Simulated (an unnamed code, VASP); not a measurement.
One calculation of CsPbBr3, two programs

Contents of INCAR:

```
SYSTEM = CsPbBr3
PREC = Accurate
ENCUT = 520
EDIFF = 1E-7
ISMEAR = -1
SIGMA = 0.02
LREAL = .False.
LASPH = .True.
NELM = 60
ALGO = Normal
ISIF = 2
LWAVE = .False.
LCHARG = .False.
GGA = PE
NBANDS = 30
```

The input KPOINTS:

```
Automatic mesh
0
Gamma
  4 4 4
  0 0 0
```

The input POSCAR:

```
CsPbBr3
1.0
    6.2329274520      0.0000000000      0.0000000000
    0.0000000000      6.2329274520      0.0000000000
    0.0000000000      0.0000000000      6.2329274520
Cs Pb Br
1 1 3
Direct
    0.0000000000      0.0000000000      0.0000000000
    0.5000000000      0.5000000000      0.5000000000
    0.0000000000      0.5000000000      0.5000000000
    0.5000000000      0.0000000000      0.5000000000
    0.5000000000      0.5000000000      0.0000000000
```

Input for the unnamed code:

```yaml
crystal:
  lattice:
    - [6.232927452, 0.0, 0.0]
    - [0.0, 6.232927452, 0.0]
    - [0.0, 0.0, 6.232927452]
  atoms:
    - { symbol: Cs, position: [0.0, 0.0, 0.0] }
    - { symbol: Pb, position: [0.5, 0.5, 0.5] }
    - { symbol: Br, position: [0.0, 0.5, 0.5] }
    - { symbol: Br, position: [0.5, 0.0, 0.5] }
    - { symbol: Br, position: [0.5, 0.5, 0.0] }
kpoints:
  mp_grid: { grid: [4, 4, 4] }
  band_path:
    path: [[0.0, 0.0, 0.0], [0.0, 0.5, 0.0], [0.5, 0.5, 0.0], [0.5, 0.5, 0.5]]
    npoints: 1
hamiltonian:
  xc: pbe
scf:
  occupations: { method: fermi_dirac, width: 0.02 }
  n_extra_bands: 5
output:
  forces: true
  stress: true
  eigenvalues: true
```

Change from the starting cell: hydrostatic strain +4.9%.

Alike in both runs: task single point; functional PBE; k mesh 4 × 4 × 4; occupations fermi-dirac, width 0.02 eV; no spin polarisation.

```csv
,VASP,unnamed code
version,VASP 6.6.1,unnamed code
potentials or method,"VASP PAW PBE potentials, release 64 (Cs_sv, Pb_d, Br)","plane waves, PAW"
plane-wave cutoff (eV),520,420
valence electrons in the cell,44,44
```

```csv
,VASP,unnamed code,unnamed code less VASP
gap on the k mesh at the Fermi level (eV),2.09,2.08,-0.004
pressure (GPa),-1.6,-1.6,+0.01
```

Spin-orbit coupling is off throughout.

Time and hardware:

- unnamed code: 1.9 s of wall time on 4 threads of an Arm Neoverse V1, started by `dft run input.yaml --threads 4 --pin off --max-ram 4608MiB --backend cpu --events-out ev --progress --plain --runs-dir out`.

Each time is that of a single run on a shared host, so it is rough. A time includes anything else that the run computed. The unnamed code was a development build. These times show the scale of the cost.
